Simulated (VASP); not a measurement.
Wanted: the native input for a VASP 6.6.1 run.

```
Task                   : relaxation of cell and atoms
Functional             : PBE
Potentials or basis    : VASP PAW PBE potentials, release 64 (Zr_sv, Ti_sv, S)
Cutoff                 : 500 eV
k mesh                 : 10 × 10 × 14
Occupations            : gaussian, width 0.1 eV
Spin                   : no spin polarisation
Dipole correction      : no
Further INCAR settings : ALGO = Normal; EDIFF = 1e-07; IBRION = 2; EDIFFG = -0.01; NSW = 100; ISIF = 3
```

The structure of ZrTiS2 lies in POSCAR:

```
ZrTiS2
1.0
    4.4508334701      0.0000000000      0.0000000000
    0.0000000000      4.4508334701      0.0000000000
    0.0000000000      0.0000000000      3.1553386482
Zr Ti S
1 1 2
Direct
    0.0000000000      0.0000000000      0.0000000000
    0.5000000000      0.5000000000      0.0000000000
    0.5000000000      0.0000000000      0.5000000000
    0.0000000000      0.5000000000      0.5000000000
```

The cell was generated, and may not be a known phase.

The input as run:

INCAR

```
SYSTEM = ZrTiS2
PREC = Accurate
ENCUT = 500
EDIFF = 1E-7
ISMEAR = 0
SIGMA = 0.1
LREAL = .False.
LASPH = .True.
NELM = 120
ALGO = Normal
ISIF = 3
LWAVE = .False.
LCHARG = .False.
GGA = PE
IBRION = 2
NSW = 100
EDIFFG = -0.01
GGA_COMPAT = .False.
NELMIN = 4
```

KPOINTS

```
Automatic mesh
0
Gamma
  10 10 14
  0 0 0
```

Potentials or basis: VASP PAW PBE potentials, release 64 (Zr_sv, Ti_sv, S).

Run with:

```bash
$ cat potpaw_PBE.64/Zr_sv/POTCAR potpaw_PBE.64/Ti_sv/POTCAR potpaw_PBE.64/S/POTCAR > POTCAR
$ mpirun -np 1 vasp_std > vasp.out
```

Results of the run:

```yaml
Relaxed_volume: 15.60 Å³/atom
Relaxed_cell: a = 4.446 Å, b = 4.446 Å, c = 3.158 Å, α = 90.00°, β = 90.00°, γ = 90.00°
Space_group_after_relaxing_to_0.1_Å: P4/mmm (No. 123)
Energy_gained_by_relaxing: 0.1 meV/atom
Ionic_steps: 3
Pressure_after_relaxing: 0.0 GPa
Band_gap_on_the_k_mesh: zero (bands 18 and 19 overlap by 3.70 eV)
```

Wall time 4.1 min on 1 thread of Oxide Virtual Turin-like Processor, with other jobs on the host, peak memory 0.32 GiB.
